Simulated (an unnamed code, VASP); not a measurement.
**Two plane-wave programs on Tl**

The input INCAR:

```
PREC = Accurate
ENCUT = 520
EDIFF = 1E-6
ISMEAR = 0
SIGMA = 0.1
LREAL = False
LASPH = True
NELM = 100
ALGO = Normal
ISIF = 2
LWAVE = False
LCHARG = True
GGA = PE
LELF = True
LVHAR = True
NBANDS = 20
```

KPOINTS

```
regular mesh
0
Gamma
  12 12 6
```

Contents of POSCAR:

```
Tl
1.0
    3.6124296590      0.0000000000      0.0000000000
   -1.8062148295      3.1284558541      0.0000000000
    0.0000000000      0.0000000000      5.5652678597
Tl
2
Direct
    0.3333333333      0.6666666667      0.7500000000
    0.6666666667      0.3333333333      0.2500000000
```

Input for the unnamed code:

```yaml
crystal:
  lattice:
    - [3.612429659, 0.0, 0.0]
    - [-1.8062148295, 3.1284558541, 0.0]
    - [0.0, 0.0, 5.5652678597]
  atoms:
    - { symbol: Tl, position: [0.3333333333, 0.6666666667, 0.75] }
    - { symbol: Tl, position: [0.6666666667, 0.3333333333, 0.25] }
basis:
  ecutwfc: 420
kpoints:
  mp_grid: { grid: [12, 12, 6] }
hamiltonian:
  xc: pbe
scf:
  occupations: { method: gaussian, width: 0.1 }
output:
  forces: true
  stress: true
  eigenvalues: true
```

Alike in both runs: task single point; functional PBE; k mesh 12 × 12 × 6; occupations gaussian, width 0.1 eV; no spin polarisation.

|  | VASP | unnamed code |
| --- | --- | --- |
| version | VASP 6.6.1 | unnamed code |
| potentials or method | VASP PAW PBE potentials, release 64 (Tl_d) | scalar-relativistic, plane waves, PAW |
| plane-wave cutoff (eV) | 520 | 420 |
| valence electrons in the cell | 26 | 26 |

```csv
,VASP,unnamed code,unnamed code less VASP
gap on the k mesh at the Fermi level (eV),none,none,-
pressure (GPa),0.0,0.1,+0.07
"traceless stress, the component that is largest in VASP (GPa)",0.31,0.31,+0.002
```

A gap of «none» marks a metal or a gap that the smearing closes.

Neither program's run includes spin-orbit coupling.

Run times:

- unnamed code: 1.9 s of wall time on 2 threads of an Arm Neoverse V1, started by `dft run input.yaml --threads 2 --pin off --max-ram 5632MiB --backend cpu --events-out ev --progress --plain --runs-dir out`.

Each run was timed once on a shared host, so it is rough. A time includes anything else that the run computed. The unnamed code was a development build.
